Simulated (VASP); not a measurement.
# WSeS in VASP: single point with PBEsol+D3(BJ)

Aim: the single point of WSeS with PBEsol+D3(BJ).

Everything below comes from runs of VASP 6.6.1. Logs are shortened: lines on timing, memory, paths and dates and some standing lists are left out, and cuts for length are marked.

### Step 1. The cell of the first run

The cell holds a slab with vacuum, 3 atoms: a = 3.181 Å, b = 3.181 Å, c = 24.520 Å, α = 90.00°, β = 90.00°, γ = 120.00°.

### Step 2. Single point, PBEsol+D3(BJ)

INCAR

```
PREC = Accurate
ENCUT = 400
EDIFF = 1E-6
ISMEAR = 0
SIGMA = 0.04
LREAL = F
LASPH = T
NELM = 120
ALGO = Normal
ISIF = 2
LWAVE = F
LCHARG = F
LDIPOL = T
IDIPOL = 3
DIPOL = 0.5 0.5 0.616
GGA = PS
IVDW = 12
NBANDS = 20
GGA_COMPAT = F
NELMDL = -8
```

KPOINTS

```
Automatic mesh
0
Gamma
  12 12 1
```

POSCAR

```
WSeS
1.0
    3.1813364992      0.0000000000      0.0000000000
   -1.5906682496      2.7551182263      0.0000000000
    0.0000000000      0.0000000000     24.5200000000
S W Se
1 1 1
Direct
    0.0000000000      0.0000000000      0.5511969184
    0.3333333333      0.6666666667      0.6135484666
    0.0000000000      0.0000000000      0.6835045933
```

Potentials or basis: VASP PAW PBE potentials, release 64 (S, W_sv, Se).

On the command line:

```sh
$ cat potpaw_PBE.64/S/POTCAR potpaw_PBE.64/W_sv/POTCAR potpaw_PBE.64/Se/POTCAR > POTCAR
$ mpirun -np 1 vasp_std > vasp.out
```

OUTCAR:

```text
PREC = Accurate
   ENCUT = 400
   EDIFF = 1E-6
   ISMEAR = 0
   LREAL = F
   LASPH = T
   NELM = 120
   ISIF = 2
   GGA = PS
   IVDW = 12
   NELMDL = -8
 IVDW          = 12

 ion  position               nearest neighbor table
   1  0.000  0.000  0.551-   2 2.39   2 2.39   2 2.39
   2  0.333  0.667  0.614-   1 2.39   1 2.39   1 2.39   3 2.51   3 2.51   3 2.51
   3  0.000  0.000  0.684-   2 2.51   2 2.51   2 2.51

  LATTYP: Found a hexagonal cell.
 ALAT       =     3.1813364992
 C/A-ratio  =     7.7074525144

  Lattice vectors:

 A1 = (   3.1813364992,   0.0000000000,   0.0000000000)
 A2 = (  -1.5906682496,   2.7551182263,   0.0000000000)
 A3 = (   0.0000000000,   0.0000000000,  24.5200000000)

Analysis of symmetry for initial positions (statically):
=====================================================================
 Subroutine PRICEL returns:
 Original cell was already a primitive cell.

 Routine SETGRP: Setting up the symmetry group for a
 hexagonal supercell.

 Subroutine GETGRP returns: Found  6 space group operations
 (whereof  6 operations were pure point group operations)
 out of a pool of 24 trial point group operations.

The static configuration has the point symmetry C_3v.

Analysis of symmetry for dynamics (positions and initial velocities):
=====================================================================
 Subroutine PRICEL returns:
 Original cell was already a primitive cell.

 Routine SETGRP: Setting up the symmetry group for a
 hexagonal supercell.

 Subroutine GETGRP returns: Found  6 space group operations
 (whereof  6 operations were pure point group operations)
 out of a pool of 24 trial point group operations.

The dynamic configuration has the point symmetry C_3v.

 Subroutine INISYM returns: Found  6 space group operations
 (whereof  6 operations are pure point group operations),
 and found     1 'primitive' translations

----------------------------------------------------------------------------------------

                                     Primitive cell

  volume of cell :     214.9168

  direct lattice vectors                    reciprocal lattice vectors
     3.181336499  0.000000000  0.000000000     0.314333300  0.181480415  0.000000000
    -1.590668250  2.755118226  0.000000000     0.000000000  0.362960831  0.000000000
[... 85 lines left out ...]
   IBRION =     -1    ionic relax: 0-MD 1-quasi-New 2-CG
   NFREE  =      0    steps in history (QN), initial steepest desc. (CG)
   ISIF   =      2    stress and relaxation
   ISYM   =      2    0-nonsym 1-usesym 2-fastsym
   POTIM  = 0.5000    time-step for ionic-motion
   TEBEG  =    0.0;   TEEND  =   0.0 temperature during run
   PSTRESS=    0.0 pullay stress
   NELECT =      26.0000    total number of electrons
   NUPDOWN=      -1.0000    fix difference up-down
   EMIN   =  10.00;   EMAX   =-10.00  energy-range for DOS
   EFERMI =   0.00;   METHOD = LEGACY
   ISMEAR =     0;   SIGMA  =   0.04  broadening in eV -4-tet -1-fermi 0-gaus
   EFERMI_NEDOS =   21; number of points for ismear=-14 and -15
   IALGO  =     38    algorithm
   IMIX   =      4    mixing-type and parameters
     AMIX     =   0.40;   BMIX     =  1.00
     AMIX_MAG =   1.60;   BMIX_MAG =  1.00
  volume/ion in A,a.u.               =      71.64       483.44
  Fermi-wavevector in a.u.,A,eV,Ry     =   0.809672  1.530058  8.919557  0.655569
  Thomas-Fermi vector in A             =   1.918706
   LORBIT       =      0    0 simple, 1 ext, 2 COOP (PROOUT), +10 PAW based schemes
   GGA     = PS    functional components
   LHFCALC =     F    Hartree Fock is set to
   AEXX    =    0.0000 exact exchange contribution
   IVDW    =    12    specifies the selected vdW correction
   LEPSILON=     F    determine dielectric tensor
   LRPA    =     F    only Hartree local field effects (RPA)
 non-spin polarized calculation
 Gauss-broadening in eV      SIGMA  =   0.04
  energy-cutoff  :      400.00
  volume of cell :      214.92
 maximum number of plane-waves:      3925
 NGX is ok and might be reduce to    24
   NGX = 11   NGY = 11   NGZ = 79

 dipolmoment           0.000000      0.000000      0.000018 electrons x Angstroem

 number of electron      26.0000000 magnetization

 dipolmoment           0.000000      0.000000     -0.033568 electrons x Angstroem

 Free energy of the ion-electron system (eV)
  ---------------------------------------------------
  ext. energy  EPLUGINS =         0.00000000
  ---------------------------------------------------
  free energy    TOTEN  =       -24.20356312 eV

  energy without entropy =      -24.20356312  energy(sigma->0) =      -24.20356312

 E-fermi :  -2.0084     XC(G=0):  -3.2774

 val. band max:       -2.3452826267   @ k =   0.3333   0.3333   0.0000
 cond. band min:      -0.5378395016   @ k =   0.1667   0.1667   0.0000
 fundamental gap:      1.8074431250
 Fermi energy:        -2.0084266510

 k-point     1 :       0.0000    0.0000    0.0000
  band No.  band energies     occupation
      1     -76.1907      2.00000
      2     -40.4882      2.00000
      3     -40.2855      2.00000
      4     -40.2855      2.00000
      5     -17.3613      2.00000
      6     -15.7784      2.00000
[... 426 lines left out ...]
     19       4.6398      0.00000
     20       6.8569      0.00000

------------------------ aborting loop because EDIFF is reached ----------------------------------------

 vacuum level on the upper side and lower side of the slab       (xc-potential included)        -0.351         0.327

 Edisp (eV)   -0.81794

 E8    (eV) :    -0.5615

  FORCE on cell =-STRESS in cart. coord.  units (eV):
  Direction    XX          YY          ZZ          XY          YZ          ZX
  --------------------------------------------------------------------------------------
  -------------------------------------------------------------------------------------
  Total       0.19349     0.19349     0.39126     0.00000     0.00000     0.00000
  in kB       1.44242     1.44242     2.91679     0.00000     0.00000     0.00000
  external pressure =        1.93 kB  Pullay stress =        0.00 kB

 VOLUME and BASIS-vectors are now :
 -----------------------------------------------------------------------------
  energy-cutoff  :      400.00
  volume of cell :      214.92
      direct lattice vectors                 reciprocal lattice vectors
     3.181336499  0.000000000  0.000000000     0.314333300  0.181480415  0.000000000
    -1.590668250  2.755118226  0.000000000     0.000000000  0.362960831  0.000000000
     0.000000000  0.000000000 24.520000000     0.000000000  0.000000000  0.040783034

 POSITION                                       TOTAL-FORCE (eV/Angst)
 -----------------------------------------------------------------------------------
      0.00000      0.00000     13.51535         0.000000      0.000000     -0.227719
     -0.00000      1.83675     15.04421        -0.000000     -0.000000      0.185193
      0.00000      0.00000     16.75953        -0.000000      0.000000      0.042526
 -----------------------------------------------------------------------------------
    total drift:                                0.000000      0.000000     -0.000172

  FREE ENERGIE OF THE ION-ELECTRON SYSTEM (eV)
  ---------------------------------------------------
  free  energy   TOTEN  =       -25.0215059365 eV

  energy  without entropy=      -25.0215059365  energy(sigma->0) =      -25.02150594

 vacuum level on the upper side and lower side of the slab         2.667         3.370
```

OSZICAR:

```text
N       E                     dE             d eps       ncg     rms          rms(c)
DAV:   1     0.162607329716E+03    0.16261E+03   -0.12006E+04   920   0.829E+02
DAV:   2    -0.109649048142E+02   -0.17357E+03   -0.16954E+03  1024   0.215E+02
DAV:   3    -0.251034711634E+02   -0.14139E+02   -0.14055E+02  1024   0.614E+01
[... 19 lines left out ...]
DAV:  23    -0.242035534111E+02   -0.93076E-05   -0.21015E-07   760   0.234E-03    0.653E-04
DAV:  24    -0.242035594667E+02   -0.60556E-05   -0.12661E-07   704   0.102E-03    0.267E-04
DAV:  25    -0.242035619060E+02   -0.24392E-05   -0.46841E-08   684   0.532E-04    0.298E-04
DAV:  26    -0.242035629860E+02   -0.10800E-05   -0.32627E-08   632   0.408E-04    0.775E-05
DAV:  27    -0.242035631217E+02   -0.13573E-06   -0.18196E-09   568   0.142E-04
   1 F= -.25021506E+02 E0= -.25021506E+02  d E =-.496595E-34
```

Wall time 48 s (1 thread of Intel Xeon 6975P-C (Granite Rapids), shared host); peak memory 0.32 GiB.

Results:

| Item | Value |
| --- | --- |
| Free energy | -25.0215 eV |
| Largest force | 0.228 eV/Å |
| Band gap on the k mesh | 1.81 eV (least direct gap 1.93 eV) |
| Dispersion energy per atom | -0.273 eV |

Forces in eV/Å, atoms in the order of the input:
```
S    0.000  0.000 -0.228
W    0.000  0.000  0.185
Se   0.000  0.000  0.043
```

Levels at points of the mesh, in eV from the valence-band top:
| k point | band 11 | band 12 | band 13 | band 14 | band 15 | band 16 |
| --- | --- | --- | --- | --- | --- | --- |
| (0.00, 0.00, 0.00) | -1.16 | -1.16 | -0.19 | 3.13 | 3.13 | 3.40 |
| (0.50, 0.00, 0.00) | -2.23 | -0.95 | -0.86 | 2.91 | 3.13 | 3.98 |

Caveat: the PAW data sets were made with another functional, which shifts forces and pressure a little; spin-orbit coupling is left out, which moves the levels of the heavy elements.
